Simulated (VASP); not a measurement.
Set up this calculation in VASP 6.6.1, as the native input.

```yaml
Task: single point
Functional: LDA
Potentials_or_basis: VASP PAW LDA potentials, release 64 (O, H, C, N)
Cutoff: 520 eV
k_mesh: 1 × 1 × 1
Occupations: fermi-dirac, width 0.02 eV
Spin: no spin polarisation
Dipole_correction: no
Further_INCAR_settings: LREAL = Auto; ALGO = Normal; EDIFF = 1e-06; NBANDS = 72
```

The structure of H23C2NO10 lies in POSCAR:

```
H23C2NO10
1.0
    7.5225990000      0.0000000000      0.0000000000
    0.0000000000      7.5225990000      0.0000000000
    0.0000000000      0.0000000000      7.5225990000
O H C N
10 23 2 1
Direct
   -0.0140244083      1.0260682511      0.8401351714
    0.6918885348      0.8885359967      0.6040731401
    0.4565044608      0.0430436343      0.1715098731
    0.7148460260      0.2064579011      0.0141174613
    0.1855209882      0.4076915438      0.1453885818
    0.2408077315      0.1653550854      0.4512934958
    0.3211257173      0.2751043888      0.8606334061
    0.8363200006      0.9226864279      0.1748730725
    0.8171510937      0.5537447895      0.9289076820
    0.8749901464      0.1838726217      0.5366230474
   -0.0633025900      1.0841997560      0.7340681060
    0.0507404422      0.9210912346      0.7986335574
    0.6560631505      0.8581741497      0.7245368256
    0.6389547017      0.7821631859      0.5558584207
    0.4406588733     -0.0214819373      0.0599925637
    0.5345492961      0.1344880938      0.1181240686
    0.7786404672      0.1147608692      0.0869513316
    0.7586074972      0.2062452086     -0.1078217781
    0.2713423911      0.3647675491      0.0544758534
    0.0858346962      0.3913939850      0.0773535848
    0.1827028132      0.2550182457      0.3720256789
    0.2553638709      0.0697099500      0.3535214359
    0.4123840710      0.3391514023      0.7971048304
    0.2196315396      0.2372185464      0.7848617213
    0.7919204520      0.8063436586      0.1387951159
    0.9321113620      0.9391966792      0.0862866677
    0.7207482414      0.5785766329      0.8567517689
    0.8062638990      0.4293064139      0.9868796675
    0.8080319049      0.0733921880      0.5030442271
    1.0016484994      0.1866243302      0.4913195559
    0.5243134720      0.5708266518      0.2587669501
    0.7303592814      0.4922633787      0.3394704410
    0.5097307460      0.3475660473      0.3096137385
    0.5837477180      0.4782788502      0.3381278199
    0.5423258637      0.5175870733      0.5240874863
    0.5244862846      0.5425651427      0.6728126808
```

These files were run (other wordings do the same):

INCAR

```
ALGO = Normal
EDIFF = 1E-6
ENCUT = 520
GGA_COMPAT = False
ISIF = 2
ISMEAR = -1
LASPH = True
LCHARG = False
LREAL = Auto
LWAVE = False
NBANDS = 72
NELM = 120
PREC = Accurate
SIGMA = 0.02
```

KPOINTS

```
k-points
0
Gamma
  1 1 1
```

Potentials or basis: VASP PAW LDA potentials, release 64 (O, H, C, N).

Run with:

```bash
$ cat potpaw_LDA.64/O/POTCAR potpaw_LDA.64/H/POTCAR potpaw_LDA.64/C/POTCAR potpaw_LDA.64/N/POTCAR > POTCAR
$ mpirun -np 1 vasp_gam > vasp.out
```

It gave:

```json
{
  "Pressure": "0.3 GPa",
  "Largest force": "4.483 eV/Å",
  "Band gap on the k mesh": "4.22 eV"
}
```

Caveat: the k points lie up to 0.84 Å⁻¹ apart.

Run time: 57 s on 1 thread of Intel Xeon 8481C (shared host), peak memory 0.32 GiB.
